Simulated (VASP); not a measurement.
Write the native input for VASP 6.6.1 that does the following.

```yaml
Task: relaxation of cell and atoms
Functional: PBE
Potentials_or_basis: VASP PAW PBE potentials, release 64 (Cd)
Cutoff: 600 eV
k_mesh: 11 × 11 × 11
Occupations: fermi-dirac, width 0.05 eV
Spin: no spin polarisation
Target_pressure: 6.1 GPa
Dipole_correction: no
Further_INCAR_settings: ALGO = Normal; EDIFF = 1e-06; IBRION = 2; EDIFFG = -0.005; NSW = 32; ISIF = 3
```

The structure of Cd lies in POSCAR:

```
Cd
1.0
    0.0000000000      3.1092335805      3.1092335805
    3.1092335805      0.0000000000      3.1092335805
    3.1092335805      3.1092335805      0.0000000000
Cd
2
Direct
   -0.1250000000     -0.1250000000     -0.1250000000
    0.1250000000      0.1250000000      0.1250000000
```

This isn't the form of Cd at room conditions, which is hcp.

These files were run (other wordings do the same):

INCAR

```
SYSTEM = Cd
ALGO     = Normal         ! electronic algorithm
EDIFF    = 1E-6           ! SCF threshold, eV
EDIFFG   = -0.005         ! ionic threshold
ENCUT    = 600            ! plane-wave cutoff, eV
GGA      = PE             ! functional
IBRION   = 2              ! ionic algorithm
ISIF     = 3              ! what is computed and relaxed
ISMEAR   = -1             ! smearing method
LASPH    = .True.         ! aspherical terms in the spheres
LCHARG   = .False.        ! write CHGCAR
LREAL    = .False.        ! projectors in reciprocal space
LWAVE    = .False.        ! write WAVECAR
NELM     = 60             ! most SCF steps
NSW      = 32             ! ionic steps
PREC     = Accurate       ! precision mode
PSTRESS  = 61.0         
SIGMA    = 0.05           ! smearing width, eV
```

KPOINTS

```
k-points
0
Gamma
  11 11 11
  0 0 0
```

Potentials or basis: VASP PAW PBE potentials, release 64 (Cd).

Launch:

```console
$ cat potpaw_PBE.64/Cd/POTCAR > POTCAR
$ mpirun -np 1 vasp_std > vasp.out
```

It gave:

```
Relaxed volume                                             : 30.24 Å³/atom
Relaxed cell                                               : a = 4.406 Å, b = 4.406 Å, c = 4.406 Å, α = 60.00°, β = 60.00°, γ = 60.00°
Space group after relaxing (to 0.1 Å)                      : Fd-3m (No. 227)
Energy change on relaxing (the run minimises the enthalpy) : -7.1 meV/atom
Ionic steps                                                : 3
Pressure after relaxing                                    : 6.1 GPa
Band gap on the k mesh                                     : zero (bands 12 and 13 overlap by 5.90 eV)
```

Caveat: the cell is relaxed towards a set pressure, so the run minimises the enthalpy, not the energy.

Run time: 40 s on 1 thread of Intel(R) Xeon(R) 6975P-C (Granite Rapids) (shared host), peak memory 0.24 GiB.
